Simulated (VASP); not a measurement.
# Ru (Fd-3m) in VASP: notebook

The runs below take Ru through single point, relaxation of cell and atoms, with LDA.

All numbers are computed with VASP 6.6.1; they aren't measurements. Logs are shortened: lines on timing, memory, paths and dates and some standing lists are left out, and cuts for length are marked.

## 1. The cell of the first run

Symmetry: Fd-3m, No. 227, cubic system. The conventional cell has a = 5.356 Å, b = 5.356 Å, c = 5.356 Å, α = 90.00°, β = 90.00°, γ = 90.00°. Ru (site symmetry -43m) has 4 Ru at 2.32 Å within 3.1 Å.

This isn't the form of Ru at room conditions, which is hcp.

## 2. Single point, LDA

INCAR reads:

```
PREC     = Accurate       # precision mode
ENCUT    = 500            # plane-wave cutoff, eV
EDIFF    = 1E-6           # SCF threshold, eV
ISMEAR   = -1             # smearing method
SIGMA    = 0.1            # smearing width, eV
LREAL    = F              # projectors in reciprocal space
LASPH    = T              # aspherical terms in the spheres
NELM     = 120            # most SCF steps
ALGO     = Normal         # electronic algorithm
ISIF     = 2              # what is computed and relaxed
LWAVE    = F              # write WAVECAR
LCHARG   = F              # write CHGCAR
NBANDS   = 21             # bands
GGA_COMPAT= F
```

KPOINTS reads:

```
regular mesh
0
Gamma
  13 13 13
```

POSCAR reads:

```
Ru
1.0
    0.0000000000      2.6781447146      2.6781447146
    2.6781447146      0.0000000000      2.6781447146
    2.6781447146      2.6781447146      0.0000000000
Ru
2
Direct
   -0.1250000000     -0.1250000000     -0.1250000000
    0.1250000000      0.1250000000      0.1250000000
```

Potentials or basis: VASP PAW LDA potentials, release 64 (Ru_pv).

Run with:

```sh
$ cat potpaw_LDA.64/Ru_pv/POTCAR > POTCAR
$ mpirun -np 1 vasp_std > vasp.out
```

OUTCAR:

```text
PREC = Accurate
   ENCUT = 500
   EDIFF = 1E-6
   ISMEAR = -1
   LREAL = F
   LASPH = T
   NELM = 120
   ISIF = 2

 ion  position               nearest neighbor table
   1  0.875  0.875  0.875-   2 2.32   2 2.32   2 2.32   2 2.32
   2  0.125  0.125  0.125-   1 2.32   1 2.32   1 2.32   1 2.32

  LATTYP: Found a face centered cubic cell.
 ALAT       =     5.3562894292

  Lattice vectors:

 A1 = (   0.0000000000,   2.6781447146,   2.6781447146)
 A2 = (   2.6781447146,   0.0000000000,   2.6781447146)
 A3 = (   2.6781447146,   2.6781447146,   0.0000000000)

Analysis of symmetry for initial positions (statically):
=====================================================================
 Subroutine PRICEL returns:
 Original cell was already a primitive cell.

 Routine SETGRP: Setting up the symmetry group for a
 face centered cubic supercell.

 Subroutine GETGRP returns: Found 48 space group operations
 (whereof 12 operations were pure point group operations)
 out of a pool of 48 trial point group operations.

The static configuration has the point symmetry D_3d.
 The point group associated with its full space group is O_h .

Analysis of symmetry for dynamics (positions and initial velocities):
=====================================================================
 Subroutine PRICEL returns:
 Original cell was already a primitive cell.

 Routine SETGRP: Setting up the symmetry group for a
 face centered cubic supercell.

 Subroutine GETGRP returns: Found 48 space group operations
 (whereof 12 operations were pure point group operations)
 out of a pool of 48 trial point group operations.

The dynamic configuration has the point symmetry D_3d.
 The point group associated with its full space group is O_h .

 Subroutine INISYM returns: Found 48 space group operations
 (whereof 12 operations are pure point group operations),
 and found     1 'primitive' translations

----------------------------------------------------------------------------------------

                                     Primitive cell

  volume of cell :      38.4178

  direct lattice vectors                    reciprocal lattice vectors
     0.000000000  2.678144715  2.678144715    -0.186696409  0.186696409  0.186696409
     2.678144715  0.000000000  2.678144715     0.186696409 -0.186696409  0.186696409
     2.678144715  2.678144715  0.000000000     0.186696409  0.186696409 -0.186696409

  length of vectors
     3.787468577  3.787468577  3.787468577     0.323367665  0.323367665  0.323367665

  position of ions in fractional coordinates (direct lattice)
     0.875000000  0.875000000  0.875000000
     0.125000000  0.125000000  0.125000000

  ion indices of the primitive-cell ions
   primitive index   ion index
                 1           1
                 2           2

----------------------------------------------------------------------------------------

 KPOINTS: regular mesh

Automatic generation of k-mesh.
 Grid dimensions read from file:
 generate k-points for:   13   13   13

 Generating k-lattice:

  Cartesian coordinates                     Fractional coordinates (reciprocal lattice)
    -0.014361262  0.014361262  0.014361262     0.076923077  0.000000000  0.000000000
     0.014361262 -0.014361262  0.014361262     0.000000000  0.076923077  0.000000000
     0.014361262  0.014361262 -0.014361262     0.000000000  0.000000000  0.076923077

  Length of vectors
     0.024874436  0.024874436  0.024874436

  Shift w.r.t. Gamma in fractional coordinates (k-lattice)
     0.000000000  0.000000000  0.000000000

 Subroutine IBZKPT returns following result:
 ===========================================

 Found     84 irreducible k-points:

 Following reciprocal coordinates:
            Coordinates               Weight
  0.000000  0.000000  0.000000      1.000000
  0.076923  0.000000  0.000000      8.000000
  0.153846  0.000000  0.000000      8.000000
  0.230769  0.000000  0.000000      8.000000
  0.307692  0.000000  0.000000      8.000000
  0.384615  0.000000  0.000000      8.000000
[... 16 lines left out ...]
  0.384615  0.153846  0.000000     24.000000
  0.461538  0.153846  0.000000     24.000000
 [... further k-points ...]
   k-points           NKPTS =     84   k-points in BZ     NKDIM =     84   number of bands    NBANDS=     21
   number of dos      NEDOS =    301   number of ions     NIONS =      2
   total plane-waves  NPLWV =  21952
   dimension x,y,z NGX =    28 NGY =   28 NGZ =   28
   dimension x,y,z NGXF=    56 NGYF=   56 NGZF=   56
   ions per type =               2
   NGX,Y,Z   is equivalent  to a cutoff of  12.29, 12.29, 12.29 a.u.
   NGXF,Y,Z  is equivalent  to a cutoff of  24.58, 24.58, 24.58 a.u.
 SYSTEM =  unknown system
   PREC   = accura    normal or accurate (medium, high low for compatibility)
   ISTART =      0    job   : 0-new  1-cont  2-samecut
   ICHARG =      2    charge: 1-file 2-atom 10-const
   ISPIN  =      1    spin polarized calculation?
   LNONCOLLINEAR =      F non collinear calculations
   LSORBIT =      F    spin-orbit coupling
   LASPH  =      T    aspherical Exc in radial PAW
   ENCUT  =  500.0 eV  36.75 Ry    6.06 a.u.   6.91  6.91  6.91*2*pi/ulx,y,z
   NELM   =    120;   NELMIN=  2; NELMDL= -5     # of ELM steps
   EDIFF  = 0.1E-05   stopping-criterion for ELM
   LREAL  =      F    real-space projection
   EDIFFG = 0.1E-04   stopping-criterion for IOM
   NSW    =      0    number of steps for IOM
   IBRION =     -1    ionic relax: 0-MD 1-quasi-New 2-CG
   NFREE  =      0    steps in history (QN), initial steepest desc. (CG)
   ISIF   =      2    stress and relaxation
   ISYM   =      2    0-nonsym 1-usesym 2-fastsym
   POTIM  = 0.5000    time-step for ionic-motion
   TEBEG  =    0.0;   TEEND  =   0.0 temperature during run
   PSTRESS=    0.0 pullay stress
   NELECT =      28.0000    total number of electrons
   NUPDOWN=      -1.0000    fix difference up-down
   EMIN   =  10.00;   EMAX   =-10.00  energy-range for DOS
   EFERMI =   0.00;   METHOD = LEGACY
   ISMEAR =    -1;   SIGMA  =   0.10  broadening in eV -4-tet -1-fermi 0-gaus
   EFERMI_NEDOS =   21; number of points for ismear=-14 and -15
   IALGO  =     38    algorithm
   IMIX   =      4    mixing-type and parameters
     AMIX     =   0.40;   BMIX     =  1.00
     AMIX_MAG =   1.60;   BMIX_MAG =  1.00
  volume/ion in A,a.u.               =      19.21       129.63
  Fermi-wavevector in a.u.,A,eV,Ry     =   1.473274  2.784084 29.531931  2.170536
  Thomas-Fermi vector in A             =   2.588187
   LORBIT       =      0    0 simple, 1 ext, 2 COOP (PROOUT), +10 PAW based schemes
   GGA     = CA    functional components
   LHFCALC =     F    Hartree Fock is set to
   AEXX    =    0.0000 exact exchange contribution
   IVDW    =     0    specifies the selected vdW correction
   LEPSILON=     F    determine dielectric tensor
   LRPA    =     F    only Hartree local field effects (RPA)
 non-spin polarized calculation
  energy-cutoff  :      500.00
  volume of cell :       38.42
 maximum number of plane-waves:       990
   NGX = 13   NGY = 13   NGZ = 13

 number of electron      27.9999998 magnetization

 Free energy of the ion-electron system (eV)
  ---------------------------------------------------
  ext. energy  EPLUGINS =         0.00000000
  ---------------------------------------------------
  free energy    TOTEN  =       -18.61601927 eV

  energy without entropy =      -18.55787400  energy(sigma->0) =      -18.58694663

 E-fermi :   7.5083     XC(G=0): -11.9358

 val. band max:        7.5046827408   @ k =   0.3077   0.1538   0.0769
 cond. band min:       7.5820693079   @ k =   0.3846   0.3077   0.0000
 fundamental gap:      0.0773865671
 Fermi energy:         7.5082711288

 k-point     1 :       0.0000    0.0000    0.0000
  band No.  band energies     occupation
      1     -35.5942      2.00000
      2     -35.5942      2.00000
      3     -35.5942      2.00000
      4     -34.5694      2.00000
      5     -34.5694      2.00000
      6     -34.5694      2.00000
[... 13 lines left out ...]
     20      20.2314      0.00000
     21      20.7699      0.00000

 k-point     2 :       0.0769    0.0000    0.0000
  band No.  band energies     occupation
      1     -35.6015      2.00000
      2     -35.6015      2.00000
      3     -35.5932      2.00000
      4     -34.5709      2.00000
      5     -34.5617      2.00000
      6     -34.5617      2.00000
[... 13 lines left out ...]
     20      19.2811      0.00000
     21      20.6841      0.00000

 k-point     3 :       0.1538    0.0000    0.0000
  band No.  band energies     occupation
      1     -35.6211      2.00000
      2     -35.6211      2.00000
      3     -35.5906      2.00000
      4     -34.5749      2.00000
      5     -34.5408      2.00000
      6     -34.5408      2.00000
[... 13 lines left out ...]
     20      17.9241      0.00000
     21      19.4736      0.00000

 k-point     4 :       0.2308    0.0000    0.0000
  band No.  band energies     occupation
      1     -35.6475      2.00000
      2     -35.6475      2.00000
      3     -35.5873      2.00000
      4     -34.5801      2.00000
      5     -34.5126      2.00000
      6     -34.5126      2.00000
[... 13 lines left out ...]
     20      17.9185      0.00000
     21      18.7541      0.00000

 k-point     5 :       0.3077    0.0000    0.0000
  band No.  band energies     occupation
      1     -35.6741      2.00000
      2     -35.6741      2.00000
      3     -35.5843      2.00000
      4     -34.5850      2.00000
      5     -34.4840      2.00000
      6     -34.4840      2.00000
[... 13 lines left out ...]
     20      17.9181      0.00000
     21      18.3668      0.00000
[... 382 lines left out ...]
     20      17.9178      0.00000
     21      17.9320      0.00000

 k-point    22 :       0.3077    0.1538    0.0000
  band No.  band energies     occupation
      1     -35.7120      2.00000
      2     -35.7051      2.00000
      3     -35.4873      2.00000
      4     -34.6836      2.00000
      5     -34.4512      2.00000
      6     -34.4464      2.00000
[... 13 lines left out ...]
     20      17.8765      0.00000
     21      17.9207      0.00000

 k-point    23 :       0.3846    0.1538    0.0000
  band No.  band energies     occupation
      1     -35.7444      2.00000
      2     -35.7250      2.00000
      3     -35.4672      2.00000
      4     -34.7034      2.00000
      5     -34.4298      2.00000
      6     -34.4142      2.00000
[... 13 lines left out ...]
     20      17.2427      0.00000
     21      17.9185      0.00000

 k-point    24 :       0.4615    0.1538    0.0000
  band No.  band energies     occupation
      1     -35.7709      2.00000
      2     -35.7347      2.00000
      3     -35.4541      2.00000
      4     -34.7157      2.00000
      5     -34.4193      2.00000
      6     -34.3880      2.00000
[... 13 lines left out ...]
     20      16.6947      0.00000
     21      17.9180      0.00000

 [... further k-points ...]

------------------------ aborting loop because EDIFF is reached ----------------------------------------

  FORCE on cell =-STRESS in cart. coord.  units (eV):
  Direction    XX          YY          ZZ          XY          YZ          ZX
  --------------------------------------------------------------------------------------
  -------------------------------------------------------------------------------------
  Total        0.2076030      0.2076030      0.2076030      0.0000000      0.0000000      0.0000000
  in kB        8.6578887      8.6578887      8.6578887      0.0000000      0.0000000      0.0000000
  external PRESSURE =       8.6578887 kB  Pullay stress =       0.0000000 kB

 VOLUME and BASIS-vectors are now :
 -----------------------------------------------------------------------------
  energy-cutoff  :      500.00
  volume of cell :       38.42
      direct lattice vectors                 reciprocal lattice vectors
     0.000000000  2.678144715  2.678144715    -0.186696409  0.186696409  0.186696409
     2.678144715  0.000000000  2.678144715     0.186696409 -0.186696409  0.186696409
     2.678144715  2.678144715  0.000000000     0.186696409  0.186696409 -0.186696409

 POSITION                                       TOTAL-FORCE (eV/Angst)
 -----------------------------------------------------------------------------------
      4.68675      4.68675      4.68675        -0.000000     -0.000000     -0.000000
      0.66954      0.66954      0.66954         0.000000      0.000000      0.000000
 -----------------------------------------------------------------------------------
    total drift:                                0.000000     -0.000000     -0.000000

  FREE ENERGIE OF THE ION-ELECTRON SYSTEM (eV)
  ---------------------------------------------------
  free  energy   TOTEN  =       -18.6160192671 eV

  energy  without entropy=      -18.5578739978  energy(sigma->0) =      -18.58694663
```

It took 48 s on 1 thread of Intel Xeon 8481C, shared host; peak memory 0.17 GiB.

What came out:

```
Free energy            : -18.6160 eV
Pressure               : 0.9 GPa
Band gap on the k mesh : zero (bands 14 and 15 overlap by 1.02 eV)
```

## 3. Single point, LDA (19.21 Å³/atom)

INCAR reads:

```
SYSTEM = Ru
  ALGO = Normal
  EDIFF = 1E-6
  ENCUT = 500
  GGA = CA
  GGA_COMPAT = .False.
  ISIF = 2
  ISMEAR = -1
  LASPH = .True.
  LCHARG = .False.
  LREAL = .False.
  LWAVE = .False.
  NBANDS = 21
  NELM = 120
  PREC = Accurate
  SIGMA = 0.1
```

KPOINTS reads:

```
k-points
0
Gamma
  13 13 13
  0 0 0
```

POSCAR is that of step 2.

Potentials or basis: VASP PAW LDA potentials, release 64 (Ru_pv).

Run with:

```sh
$ cat potpaw_LDA.64/Ru_pv/POTCAR > POTCAR
$ mpirun -np 1 vasp_std > vasp.out
```

Run time: 46 s. Hardware: 1 thread of Intel Xeon 8481C, shared host; peak memory 0.17 GiB.

Results (log left out):

* Free energy: -18.6160 eV
* Pressure: 0.9 GPa
* Band gap on the k mesh: zero (bands 14 and 15 overlap by 1.02 eV)

Levels at points of the mesh, in eV from the Fermi level:
| k point | band 11 | band 12 | band 13 | band 14 | band 15 | band 16 | band 17 | band 18 |
| --- | --- | --- | --- | --- | --- | --- | --- | --- |
| (0.00, 0.00, 0.00) | -3.37 | -3.37 | -0.51 | -0.51 | -0.51 | 2.04 | 2.04 | 10.41 |

## 4. Relaxation of cell and atoms, LDA

This run uses another cell than the first one, of 16.36 Å³/atom.

INCAR reads:

```
SYSTEM = Ru
  ALGO = Normal
  EDIFF = 1E-7
  EDIFFG = -0.005
  ENCUT = 500
  GGA_COMPAT = .FALSE.
  IBRION = 2
  ISIF = 3
  ISMEAR = -1
  LASPH = .TRUE.
  LCHARG = .FALSE.
  LREAL = .FALSE.
  LWAVE = .FALSE.
  NELM = 120
  NELMIN = 4
  NSW = 60
  PREC = Accurate
  SIGMA = 0.1
```

KPOINTS reads:

```
k-points
0
G
  13 13 13
  0 0 0
```

POSCAR reads:

```
Ru
1.0
    0.0000000000      2.5386009200      2.5386009200
    2.5386009200      0.0000000000      2.5386009200
    2.5386009200      2.5386009200      0.0000000000
Ru
2
Direct
   -0.1250000000     -0.1250000000     -0.1250000000
    0.1250000000      0.1250000000      0.1250000000
```

Run with:

```sh
$ cat potpaw_LDA.64/Ru_pv/POTCAR > POTCAR
$ mpirun -np 1 vasp_std > vasp.out
```

It took 3.5 min on 1 thread of Intel Xeon 8481C, shared host; peak memory 0.17 GiB.

Results (log left out):

| Property | Result |
| --- | --- |
| Free energy | -18.6124 eV |
| Relaxed volume | 19.29 Å³/atom |
| Relaxed cell | a = 3.793 Å, b = 3.793 Å, c = 3.793 Å, α = 60.00°, β = 60.00°, γ = 60.00° |
| Space group after relaxing (to 0.1 Å) | Fd-3m (No. 227) |
| Pressure after relaxing | 0.0 GPa |
| Band gap on the k mesh | zero (bands 14 and 15 overlap by 1.01 eV) |

Final structure:
```cif
data_structure
_symmetry_space_group_name_H-M 'P 1'
_symmetry_Int_Tables_number 1
_cell_length_a 3.7926
_cell_length_b 3.7926
_cell_length_c 3.7926
_cell_angle_alpha 60.000
_cell_angle_beta 60.000
_cell_angle_gamma 60.000
_cell_volume 38.57
loop_
_atom_site_label
_atom_site_type_symbol
_atom_site_fract_x
_atom_site_fract_y
_atom_site_fract_z
_atom_site_occupancy
Ru1 Ru 0.87500 0.87500 0.87500 1
Ru2 Ru 0.12500 0.12500 0.12500 1
```

Levels at points of the mesh, in eV from the Fermi level:
```
           k point  band 12  band 13  band 14  band 15  band 16  band 17
(0.00, 0.00, 0.00)    -3.36    -0.51    -0.51    -0.51     2.03     2.03
```

Caveat: the volume moved by over 15 % at a fixed basis, so the end points are rough.

The gap in the log of VASP goes by the Fermi energy; the results here count the filled bands.